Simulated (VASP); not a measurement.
Input of a VASP 6.6.1 run:

Contents of INCAR:

```
SYSTEM = Ge2Sb2Te5
PREC = Accurate ; ENCUT = 500
EDIFF = 1E-6 ; ISMEAR = 0
SIGMA = 0.01 ; LREAL = .False.
LASPH = .True. ; NELM = 120
ALGO = Normal ; ISIF = 2
LWAVE = .False. ; LCHARG = .False.
GGA = PE ; NBANDS = 44
GGA_COMPAT = .False.
```

The input KPOINTS:

```
regular mesh
0
Gamma
  9 9 2
  0 0 0
```

File POSCAR:

```
Ge2Sb2Te5
1.0
    4.2933877925      0.0000000000      0.0000000000
   -2.1466938963      3.7181828966      0.0000000000
    0.0000000000      0.0000000000     17.6337904847
Ge Sb Te
2 2 5
Direct
    0.3333333333      0.6666666667      0.9017876881
    0.6666666667      0.3333333333      0.0982123119
    0.0000000000      0.0000000000      0.6905814104
    0.0000000000      0.0000000000      0.3094185896
    0.0000000000      0.0000000000      0.0000000000
    0.6666666667      0.3333333333      0.8059107430
    0.3333333333      0.6666666667      0.1940892570
    0.3333333333      0.6666666667      0.5935881901
    0.6666666667      0.3333333333      0.4064118099
```

Potentials or basis: VASP PAW PBE potentials, release 64 (Ge_d, Sb, Te).

Command:

```bash
$ cat potpaw_PBE.64/Ge_d/POTCAR potpaw_PBE.64/Sb/POTCAR potpaw_PBE.64/Te/POTCAR > POTCAR
$ mpirun -np 1 vasp_std > vasp.out
```

Problem. What does it give for the pressure?

Solution. -0.2 GPa.

Problem. Predict the largest force.

Solution. 0.017 eV/Å.

Problem. What does it give for the band gap on the k mesh?

Solution. 0.58 eV.

Forces in eV/Å, atoms in the order of the input:
```
Ge   0.000  0.000 -0.006
Ge   0.000  0.000  0.006
Sb   0.000  0.000  0.017
Sb   0.000  0.000 -0.017
Te   0.000  0.000  0.000
Te   0.000  0.000 -0.011
Te   0.000  0.000  0.011
Te   0.000  0.000 -0.013
Te   0.000  0.000  0.013
```

Caveat: spin-orbit coupling is left out, which moves the levels of the heavy elements; this functional lacks dispersion, which binds layers or chains, so the pressure and a relaxed spacing across them are unreliable. A k mesh can miss the band edges.

Timing: the PBE single point behind this (9 atoms in its input) needed 17 min (wall time) on one MPI rank of virtual AMD Turin. The host was shared with other jobs.
